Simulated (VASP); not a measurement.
# Bi6O in VASP: a series of runs

Runs on Bi6O. Level: PBE. Tasks: relaxation of cell and atoms, single point.

Program: VASP 6.6.1. These are calculated values, not measurements. Logs are shortened: lines on timing, memory, paths and dates and some standing lists are left out, and cuts for length are marked.

### Step 1. The cell of the first run

Symmetry: R3, No. 146, trigonal system. The conventional cell has a = 6.399 Å, b = 6.399 Å, c = 17.803 Å, α = 90.00°, β = 90.00°, γ = 120.00°. Within 4.5 Å of Bi (site symmetry 1) lie 10 Bi at 3.29 to 3.95 Å and 3 O at 3.67 to 4.43 Å. Bi (site symmetry 1) has 1 O at 2.29 Å within 3.0 Å. O (site symmetry 3) has 3 Bi at 2.29 Å within 3.0 Å.

### Step 2. Relaxation of cell and atoms, PBE

INCAR reads:

```
SYSTEM = Bi6O
PREC = Accurate
ENCUT = 600
EDIFF = 1E-6
ISMEAR = 0
SIGMA = 0.1
LREAL = .FALSE.
LASPH = .TRUE.
NELM = 100
ALGO = Fast
ISIF = 3
LWAVE = .FALSE.
LCHARG = .FALSE.
GGA = PE
IBRION = 2
NSW = 100
EDIFFG = -0.01
```

KPOINTS reads:

```
Automatic mesh
0
G
  6 6 6
  0 0 0
```

POSCAR reads:

```
Bi6O
1.0
    3.1997034146      1.8473496277      5.9342116657
   -3.1997034146      1.8473496277      5.9342116657
    0.0000000000     -3.6946992555      5.9342116657
Bi O
6 1
Direct
    0.6686378883      0.0935479282      0.5175542708
    0.0935479282      0.5175542708      0.6686378883
    0.5175542708      0.6686378883      0.0935479282
    0.5762454445      0.2689381056      0.9206005140
    0.9206005140      0.5762454445      0.2689381056
    0.2689381056      0.9206005140      0.5762454445
    0.9548371646      0.9548371646      0.9548371646
```

Potentials or basis: VASP PAW PBE potentials, release 64 (Bi_d, O).

The run is started by

```
cat potpaw_PBE.64/Bi_d/POTCAR potpaw_PBE.64/O/POTCAR > POTCAR
mpirun -np 1 vasp_std > vasp.out
```

OUTCAR:

```text
SYSTEM = Bi6O
   PREC = Accurate
   ENCUT = 600
   EDIFF = 1E-6
   ISMEAR = 0
   LREAL = .FALSE.
   LASPH = .TRUE.
   NELM = 100
   ISIF = 3
   GGA = PE
   IBRION = 2
   NSW = 100
   EDIFFG = -0.01

 ion  position               nearest neighbor table
   1  0.669  0.094  0.518-   4 3.29   3 3.30   2 3.30   3 3.31   2 3.31   6 3.38   5 3.75   6 3.84

   2  0.094  0.518  0.669-   6 3.29   3 3.30   1 3.30   3 3.31   1 3.31   5 3.38   4 3.75   5 3.84

   3  0.518  0.669  0.094-   5 3.29   2 3.30   1 3.30   1 3.31   2 3.31   4 3.38   6 3.75   4 3.84

   4  0.576  0.269  0.921-   7 2.29   1 3.29   3 3.38   5 3.61   6 3.61   6 3.64   5 3.64   2 3.75
                             5 3.84   6 3.84   3 3.84
   5  0.921  0.576  0.269-   7 2.29   3 3.29   2 3.38   4 3.61   6 3.61   4 3.64   6 3.64   1 3.75
                             6 3.84   4 3.84   2 3.84
   6  0.269  0.921  0.576-   7 2.29   2 3.29   1 3.38   4 3.61   5 3.61   4 3.64   5 3.64   3 3.75
                             5 3.84   4 3.84   1 3.84
   7  0.955  0.955  0.955-   5 2.29   6 2.29   4 2.29

  LATTYP: Found a trigonal (rhomboedric) cell.
 ALAT       =     6.9903984637
 COS(alpha) =     0.5809695519

  Lattice vectors:

 A1 = (   3.1997034146,   1.8473496277,   5.9342116657)
 A2 = (  -3.1997034146,   1.8473496277,   5.9342116657)
 A3 = (   0.0000000000,  -3.6946992555,   5.9342116657)

Analysis of symmetry for initial positions (statically):
=====================================================================
 Subroutine PRICEL returns:
 Original cell was already a primitive cell.

 Routine SETGRP: Setting up the symmetry group for a
 trigonal (rhombohedral) supercell.

 Subroutine GETGRP returns: Found  3 space group operations
 (whereof  3 operations were pure point group operations)
 out of a pool of 12 trial point group operations.

The static configuration has the point symmetry C_3 .

Analysis of symmetry for dynamics (positions and initial velocities):
=====================================================================
 Subroutine PRICEL returns:
 Original cell was already a primitive cell.

 Routine SETGRP: Setting up the symmetry group for a
 trigonal (rhombohedral) supercell.

 Subroutine GETGRP returns: Found  3 space group operations
 (whereof  3 operations were pure point group operations)
 out of a pool of 12 trial point group operations.

The dynamic configuration has the point symmetry C_3 .

 Subroutine INISYM returns: Found  3 space group operations
 (whereof  3 operations are pure point group operations),
 and found     1 'primitive' translations

----------------------------------------------------------------------------------------

                                     Primitive cell

  volume of cell :     210.4617

  direct lattice vectors                    reciprocal lattice vectors
     3.199703415  1.847349628  5.934211666     0.156264483  0.090219341  0.056171460
    -3.199703415  1.847349628  5.934211666    -0.156264483  0.090219341  0.056171460
     0.000000000 -3.694699255  5.934211666     0.000000000 -0.180438683  0.056171460

  length of vectors
     6.990398464  6.990398464  6.990398464     0.188979764  0.188979764  0.188979764

  position of ions in fractional coordinates (direct lattice)
     0.668637888  0.093547928  0.517554271
     0.093547928  0.517554271  0.668637888
     0.517554271  0.668637888  0.093547928
     0.576245445  0.268938106  0.920600514
     0.920600514  0.576245445  0.268938106
     0.268938106  0.920600514  0.576245445
     0.954837165  0.954837165  0.954837165

  ion indices of the primitive-cell ions
   primitive index   ion index
                 1           1
                 2           2
                 3           3
                 4           4
                 5           5
                 6           6
                 7           7

----------------------------------------------------------------------------------------

 KPOINTS: Automatic mesh

Automatic generation of k-mesh.
 Grid dimensions read from file:
 generate k-points for:    6    6    6

 Generating k-lattice:

  Cartesian coordinates                     Fractional coordinates (reciprocal lattice)
     0.026044081  0.015036557  0.009361910     0.166666667  0.000000000  0.000000000
    -0.026044081  0.015036557  0.009361910     0.000000000  0.166666667  0.000000000
     0.000000000 -0.030073114  0.009361910     0.000000000  0.000000000  0.166666667

  Length of vectors
     0.031496627  0.031496627  0.031496627

  Shift w.r.t. Gamma in fractional coordinates (k-lattice)
     0.000000000  0.000000000  0.000000000

 Subroutine IBZKPT returns following result:
 ===========================================

 Found     40 irreducible k-points:

 Following reciprocal coordinates:
            Coordinates               Weight
  0.000000  0.000000  0.000000      1.000000
  0.166667  0.000000  0.000000      6.000000
  0.333333  0.000000  0.000000      6.000000
  0.500000  0.000000  0.000000      3.000000
  0.166667  0.166667  0.000000      6.000000
  0.333333  0.166667 -0.000000      6.000000
[... 16 lines left out ...]
  0.333333  0.333333  0.166667      6.000000
  0.500000  0.333333  0.166667      6.000000
 [... further k-points ...]
   k-points           NKPTS =     40   k-points in BZ     NKDIM =     40   number of bands    NBANDS=     57
   number of dos      NEDOS =    301   number of ions     NIONS =      7
   total plane-waves  NPLWV = 175616
   dimension x,y,z NGX =    56 NGY =   56 NGZ =   56
   dimension x,y,z NGXF=   112 NGYF=  112 NGZF=  112
   ions per type =               6   1
   NGX,Y,Z   is equivalent  to a cutoff of  13.32, 13.32, 13.32 a.u.
   NGXF,Y,Z  is equivalent  to a cutoff of  26.64, 26.64, 26.64 a.u.
 SYSTEM =  Bi6O
   PREC   = accura    normal or accurate (medium, high low for compatibility)
   ISTART =      0    job   : 0-new  1-cont  2-samecut
   ICHARG =      2    charge: 1-file 2-atom 10-const
   ISPIN  =      1    spin polarized calculation?
   LNONCOLLINEAR =      F non collinear calculations
   LSORBIT =      F    spin-orbit coupling
   LASPH  =      T    aspherical Exc in radial PAW
   ENCUT  =  600.0 eV  44.10 Ry    6.64 a.u.  13.96 13.96 13.96*2*pi/ulx,y,z
   NELM   =    100;   NELMIN=  2; NELMDL= -5     # of ELM steps
   EDIFF  = 0.1E-05   stopping-criterion for ELM
   LREAL  =      F    real-space projection
   EDIFFG = -.1E-01   stopping-criterion for IOM
   NSW    =    100    number of steps for IOM
   IBRION =      2    ionic relax: 0-MD 1-quasi-New 2-CG
   NFREE  =      1    steps in history (QN), initial steepest desc. (CG)
   ISIF   =      3    stress and relaxation
   ISYM   =      2    0-nonsym 1-usesym 2-fastsym
   POTIM  = 0.5000    time-step for ionic-motion
   TEBEG  =    0.0;   TEEND  =   0.0 temperature during run
   PSTRESS=    0.0 pullay stress
   NELECT =      96.0000    total number of electrons
   NUPDOWN=      -1.0000    fix difference up-down
   EMIN   =  10.00;   EMAX   =-10.00  energy-range for DOS
   EFERMI =   0.00;   METHOD = LEGACY
   ISMEAR =     0;   SIGMA  =   0.10  broadening in eV -4-tet -1-fermi 0-gaus
   EFERMI_NEDOS =   21; number of points for ismear=-14 and -15
   IALGO  =     68    algorithm
   IMIX   =      4    mixing-type and parameters
     AMIX     =   0.40;   BMIX     =  1.00
     AMIX_MAG =   1.60;   BMIX_MAG =  1.00
  volume/ion in A,a.u.               =      30.07       202.90
  Fermi-wavevector in a.u.,A,eV,Ry     =   1.260204  2.381440 21.607606  1.588114
  Thomas-Fermi vector in A             =   2.393725
   LORBIT       =      0    0 simple, 1 ext, 2 COOP (PROOUT), +10 PAW based schemes
   GGA     = PE    functional components
   LHFCALC =     F    Hartree Fock is set to
   AEXX    =    0.0000 exact exchange contribution
   IVDW    =     0    specifies the selected vdW correction
   LEPSILON=     F    determine dielectric tensor
   LRPA    =     F    only Hartree local field effects (RPA)
 conjugate gradient relaxation of ions
 non-spin polarized calculation
 RMM-DIIS sequential band-by-band and
 Gauss-broadening in eV      SIGMA  =   0.10
  energy-cutoff  :      600.00
  volume of cell :      210.46
 maximum number of plane-waves:      7080
   NGX = 27   NGY = 27   NGZ = 27

--------------------------------------- Ionic step        1  -------------------------------------------

 number of electron      96.0000005 magnetization

 Free energy of the ion-electron system (eV)
  ---------------------------------------------------
  ext. energy  EPLUGINS =         0.00000000
  ---------------------------------------------------
  free energy    TOTEN  =       -29.01486073 eV

  energy without entropy =      -28.99936559  energy(sigma->0) =      -29.00711316

------------------------ aborting loop because EDIFF is reached ----------------------------------------

  FORCE on cell =-STRESS in cart. coord.  units (eV):
  Direction    XX          YY          ZZ          XY          YZ          ZX
  --------------------------------------------------------------------------------------
  -------------------------------------------------------------------------------------
  Total        0.0549775      0.0549775      0.1006306     -0.0000002     -0.0000000      0.0000000
  in kB        0.4185262      0.4185262      0.7660684     -0.0000012     -0.0000000      0.0000000
  external PRESSURE =       0.5343736 kB  Pullay stress =       0.0000000 kB
[... 149 lines left out ...]
  energy  without entropy=      -28.9997911453  energy(sigma->0) =      -29.00745239

--------------------------------------- Ionic step        5  -------------------------------------------

 number of electron      96.0000006 magnetization

 Free energy of the ion-electron system (eV)
  ---------------------------------------------------
  ext. energy  EPLUGINS =         0.00000000
  ---------------------------------------------------
  free energy    TOTEN  =       -29.01514925 eV

  energy without entropy =      -28.99989393  energy(sigma->0) =      -29.00752159

 E-fermi :   6.8535     XC(G=0):  -9.8393

 val. band max:        6.8488035812   @ k =  -0.3333   0.3333   0.3333
 cond. band min:       6.8803650883   @ k =   0.5000   0.3333  -0.0000
 fundamental gap:      0.0315615071
 Fermi energy:         6.8535366044

 k-point     1 :       0.0000    0.0000    0.0000
  band No.  band energies     occupation
      1     -16.4176      2.00000
      2     -16.3130      2.00000
      3     -16.3130      2.00000
      4     -16.2956      2.00000
      5     -16.2804      2.00000
      6     -16.2804      2.00000
[... 1429 lines left out ...]
     56       9.9794      0.00000
     57      10.2407      0.00000

 [... further k-points ...]

------------------------ aborting loop because EDIFF is reached ----------------------------------------

  FORCE on cell =-STRESS in cart. coord.  units (eV):
  Direction    XX          YY          ZZ          XY          YZ          ZX
  --------------------------------------------------------------------------------------
  -------------------------------------------------------------------------------------
  Total       -0.0399651     -0.0399651     -0.0027782     -0.0000002      0.0000000      0.0000000
  in kB       -0.3040604     -0.3040604     -0.0211368     -0.0000012      0.0000000      0.0000000
  external PRESSURE =      -0.2097526 kB  Pullay stress =       0.0000000 kB
[... 22 lines left out ...]
  FREE ENERGIE OF THE ION-ELECTRON SYSTEM (eV)
  ---------------------------------------------------
  free  energy   TOTEN  =       -29.0151492537 eV

  energy  without entropy=      -28.9998939303  energy(sigma->0) =      -29.00752159

 reached required accuracy - stopping structural energy minimisation
```

Run time: 31 min. Hardware: 1 thread of Oxide Virtual Turin-like, shared host; peak memory 0.69 GiB.

What came out:

```
Free energy                           : -29.0151 eV
Relaxed volume                        : 30.08 Å³/atom
Relaxed cell                          : a = 6.996 Å, b = 6.996 Å, c = 6.996 Å, α = 54.42°, β = 54.42°, γ = 54.42°
Space group after relaxing (to 0.1 Å) : R3 (No. 146)
Energy gained by relaxing             : 0.0 meV/atom
Ionic steps                           : 5
Pressure after relaxing               : 0.0 GPa
Largest force after relaxing          : 0.006 eV/Å
Band gap on the k mesh                : zero (bands 48 and 49 overlap by 1.28 eV)
```

Forces in eV/Å, atoms in the order of the input:
```
Bi   0.001  0.001 -0.002
Bi   0.000 -0.001 -0.002
Bi  -0.001  0.000 -0.002
Bi  -0.001  0.005  0.003
Bi  -0.003 -0.003  0.003
Bi   0.005 -0.001  0.003
O    0.000  0.000 -0.001
```

The path:
```tsv
step	energy change (eV)	largest force (eV/Å)	pressure (GPa)	volume (Å³)
1	0.0000	0.0311	0.05	210.46
2	-0.0001	0.0109	-0.04	210.77
3	-0.0001	0.0135	-0.04	210.76
4	-0.0003	0.0058	-0.04	210.65
5	-0.0003	0.0055	-0.02	210.59
```

Final structure:
```yaml
crystal:
  lattice:
    - [3.19883, 1.84685, 5.94098]
    - [-3.19883, 1.84685, 5.94098]
    - [0.00000, -3.69369, 5.94098]
  atoms:
    - { symbol: Bi, position: [0.66869, 0.09344, 0.51746] }
    - { symbol: Bi, position: [0.09344, 0.51746, 0.66869] }
    - { symbol: Bi, position: [0.51746, 0.66869, 0.09344] }
    - { symbol: Bi, position: [0.57573, 0.26954, 0.92057] }
    - { symbol: Bi, position: [0.92057, 0.57573, 0.26954] }
    - { symbol: Bi, position: [0.26954, 0.92057, 0.57573] }
    - { symbol: O, position: [0.95493, 0.95493, 0.95493] }
```

Levels at points of the mesh, in eV from the Fermi level:
```tsv
k point	band 46	band 47	band 48	band 49	band 50	band 51
(0.00, 0.00, 0.00)	-1.15	-1.15	0.94	1.00	1.59	1.59
(0.50, 0.00, 0.00)	-1.01	-0.87	-0.39	0.32	0.68	0.99
(0.50, 0.50, 0.00)	-1.21	-1.02	-0.73	0.03	0.16	0.89
(0.50, 0.50, 0.50)	-1.50	-1.23	-0.56	0.25	0.46	0.46
```

Caveat: spin-orbit coupling is left out, which moves the levels of the heavy elements.

### Step 3. Single point, PBE

INCAR reads:

```
ALGO = Fast ; EDIFF = 1E-6
ENCUT = 520 ; GGA = PE
ISIF = 2 ; ISMEAR = 0
LASPH = T ; LCHARG = T
LELF = T ; LREAL = F
LVHAR = T ; LWAVE = F
NBANDS = 57 ; NELM = 80
PREC = Accurate ; SIGMA = 0.2
```

KPOINTS reads:

```
k-points
0
Gamma
  6 6 6
```

POSCAR reads:

```
Bi6O
1.0
   -3.2006879893      5.5400398706      0.0019291754
   -6.4006533380      0.0004303165      0.0024915649
   -3.2027801885      1.8476848307      5.9356847247
Bi O
6 1
Direct
    0.4824457292      0.3312608628      0.2796459336
    0.3315520221      0.9067522004      0.2795768568
    0.9069039148      0.4826972938      0.2791805223
    0.0793994860      0.4236533066      0.7656899105
    0.7305193117      0.0799946515      0.7657310483
    0.4240167008      0.7305800985      0.7657583881
    1.0451628354      1.0450615864     -0.1355826597
```

Potentials or basis: VASP PAW PBE potentials, release 64 (Bi_d, O).

The run is started by

```
cat potpaw_PBE.64/Bi_d/POTCAR potpaw_PBE.64/O/POTCAR > POTCAR
mpirun -np 1 vasp_std > vasp.out
```

Wall time 36 min (1 thread of Oxide Virtual Turin-like, shared host); peak memory 0.96 GiB.

It converged, with:

* Free energy: -29.0354 eV
* Pressure: 0.0 GPa
* Largest force: 0.024 eV/Å
* Band gap on the k mesh: zero (bands 48 and 49 overlap by 1.27 eV)

Forces on the atoms (eV/Å):
```
Bi  -0.007  0.007  0.001
Bi   0.009  0.000  0.002
Bi   0.000 -0.007  0.001
Bi  -0.023 -0.006 -0.004
Bi   0.018 -0.014 -0.007
Bi   0.005  0.021 -0.006
O   -0.001 -0.001  0.013
```

Levels at points of the mesh, in eV from the Fermi level:
| k point | band 46 | band 47 | band 48 | band 49 | band 50 | band 51 |
| --- | --- | --- | --- | --- | --- | --- |
| (0.00, 0.00, 0.00) | -1.14 | -1.14 | 0.95 | 1.02 | 1.61 | 1.61 |
| (0.50, 0.00, 0.00) | -1.00 | -0.86 | -0.38 | 0.34 | 0.69 | 1.02 |
| (0.00, 0.50, 0.00) | -1.00 | -0.86 | -0.38 | 0.34 | 0.69 | 1.01 |
| (0.50, 0.50, 0.00) | -1.20 | -1.00 | -0.71 | 0.05 | 0.17 | 0.91 |
| (0.00, 0.00, 0.50) | -1.49 | -1.20 | -0.53 | 0.26 | 0.48 | 0.49 |
| (0.50, 0.00, 0.50) | -1.20 | -1.00 | -0.71 | 0.05 | 0.17 | 0.91 |
| (0.00, 0.50, 0.50) | -1.20 | -1.00 | -0.72 | 0.04 | 0.17 | 0.91 |
| (0.50, 0.50, 0.50) | -1.00 | -0.86 | -0.38 | 0.34 | 0.69 | 1.00 |

Caveat: spin-orbit coupling is left out, which moves the levels of the heavy elements.

The gap in the log of VASP goes by the Fermi energy; the results here count the filled bands.